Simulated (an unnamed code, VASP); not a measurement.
# MgF2: VASP beside the unnamed code

File INCAR:

```
SYSTEM = MgF2
ALGO = Normal ; EDIFF = 1E-6
ENCUT = 600 ; GGA = PE
GGA_COMPAT = .False. ; ISIF = 2
ISMEAR = -1 ; LASPH = .True.
LCHARG = .False. ; LREAL = .False.
LWAVE = .False. ; NBANDS = 25
NELM = 120 ; PREC = Accurate
SIGMA = 0.02
```

KPOINTS

```
k-points
0
Gamma
  6 6 8
  0 0 0
```

POSCAR

```
MgF2
1.0
    4.5757958346      0.0000000000      0.0000000000
    0.0000000000      4.5757958346      0.0000000000
    0.0000000000      0.0000000000      3.0156506419
Mg F
2 4
Direct
    0.0000000000      0.0000000000      0.0000000000
    0.5000000000      0.5000000000      0.5000000000
    0.3023852470      0.3023852470      0.0000000000
    0.1976147530      0.8023852470      0.5000000000
    0.8023852470      0.1976147530      0.5000000000
    0.6976147530      0.6976147530      0.0000000000
```

Input for the unnamed code:

```yaml
crystal:
  lattice:
    - [4.5757958346, 0.0, 0.0]
    - [0.0, 4.5757958346, 0.0]
    - [0.0, 0.0, 3.0156506419]
  atoms:
    - { symbol: Mg, position: [0.0, 0.0, 0.0] }
    - { symbol: Mg, position: [0.5, 0.5, 0.5] }
    - { symbol: F, position: [0.302385247, 0.302385247, 0.0] }
    - { symbol: F, position: [0.197614753, 0.802385247, 0.5] }
    - { symbol: F, position: [0.802385247, 0.197614753, 0.5] }
    - { symbol: F, position: [0.697614753, 0.697614753, 0.0] }
kpoints:
  mp_grid: { grid: [6, 6, 8] }
  band_path:
    path:
      - [0.0, 0.0, 0.0]
      - [0.0, 0.5, 0.0]
      - [0.5, 0.5, 0.0]
      - [0.0, 0.0, 0.5]
      - [0.0, 0.5, 0.5]
      - [0.5, 0.5, 0.5]
    npoints: 1
hamiltonian:
  xc: pbe
scf:
  occupations: { method: fermi_dirac, width: 0.02 }
  n_extra_bands: 5
output:
  forces: true
  stress: true
  eigenvalues: true
  write_density: true
  write_potential: true
  elf: true
  volumetric_format: npy
```

Change from the starting cell: hydrostatic strain -1.0%.

Alike in both runs: task single point; functional PBE; k mesh 6 × 6 × 8; occupations fermi-dirac, width 0.02 eV; no spin polarisation.

```csv
,VASP,unnamed code
version,VASP 6.6.1,unnamed code
potentials or method,"VASP PAW PBE potentials, release 64 (Mg, F)","plane waves, PAW"
plane-wave cutoff (eV),600,420
valence electrons in the cell,32,48
```

|  | VASP | unnamed code | unnamed code less VASP |
| --- | --- | --- | --- |
| gap on the k mesh at the Fermi level (eV) | 7.33 | 7.37 | +0.038 |
| pressure (GPa) | 7.4 | 8.5 | +1.10 |
| traceless stress, the component that is largest in VASP (GPa) | 0.52 | 0.58 | +0.058 |
| rms of the force components (eV/Å) | 0.012 | 0.012 | +0.0008 |

Atom by atom the forces differ by 0.001 eV/Å (rms over components). VASP's potentials hold 32 valence electrons a cell and the unnamed code's 48, so a difference there can come from the potentials and not from the codes.

Run times:

|  | VASP | unnamed code |
| --- | --- | --- |
| wall time | not given | 2.2 s |
| run on | 1 core | 2 threads |
| processor | Intel Xeon Platinum 8488C (Sapphire Rapids) | AMD EPYC 7R13 (Zen 3) |
| launch command | `mpirun -np 1 vasp_std > vasp.out` | `dft run input.yaml --threads 2 --pin off --max-ram 29491MiB --backend cpu --events-out ev --progress --plain --runs-dir out` |

Each time is that of a single run on a shared host, so it is rough. A time includes anything else that the run computed. The unnamed code was a development build.
